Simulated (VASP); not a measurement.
Runs of VASP 6.6.1 on SnAs. The structure is that of space group Fm-3m (No. 225), or close to it. The cells are those of the table. 

| task | cell | cutoff (eV) | smearing | gap on the mesh (eV) | pressure (GPa) |
| --- | --- | --- | --- | --- | --- |
| relaxation of the atoms | atoms relaxed from a = 3.878 Å, angles 60.0°, 2 atoms | 520 | fermi-dirac 0.05 eV | none | 14.4 |
| single point | a = 3.567 Å, angles 60.0°, 2 atoms | 550 | fermi-dirac 0.05 eV | none | 71.6 |
| electric field gradients | a = 3.567 Å, angles 60.0°, 2 atoms | 440 | gaussian 0.001 eV | none | (a) |
| relaxation of the atoms | atoms relaxed from a = 3.805 Å, angles 60.0°, 2 atoms | 520 | fermi-dirac 0.05 eV | none | 23.0 |

Alike in all rows: level r2SCAN; potentials or basis VASP PAW PBE potentials, release 64 (Sn_d, As); no spin polarisation; k mesh 11 × 11 × 11.

Q: Estimate the missing entries.

A: (a) 71.5.

Caveats: the PAW data sets were made with another functional, which shifts forces and pressure a little; spin-orbit coupling is left out, which moves the levels of the heavy elements; an odd number of electrons without spin polarisation forces a metal; a magnetic or distorted state may lie lower; the relaxation stopped at its first step, so nothing moved (at least some runs); the cell stands under pressure (at least some runs).

A k mesh can miss the band edges, and the runs leave out spin-orbit coupling on As, Sn.

A gap of «none» marks levels without a gap at the run's occupations.

Time and hardware: 4 timed runs behind this (inputs of 2 atoms) needed 69 s to 1.7 min of wall time each, on one MPI rank of AMD EPYC 9R14 (Zen 4) or Intel Xeon (Emerald Rapids). Among them: r2SCAN relaxation (2 runs), 69 s to 1.7 min each; r2SCAN single point, 97 s. Launch command: `mpirun -np 1 vasp_std > vasp.out`. This isn't a like-for-like benchmark. The hosts were shared, so the times are rough.
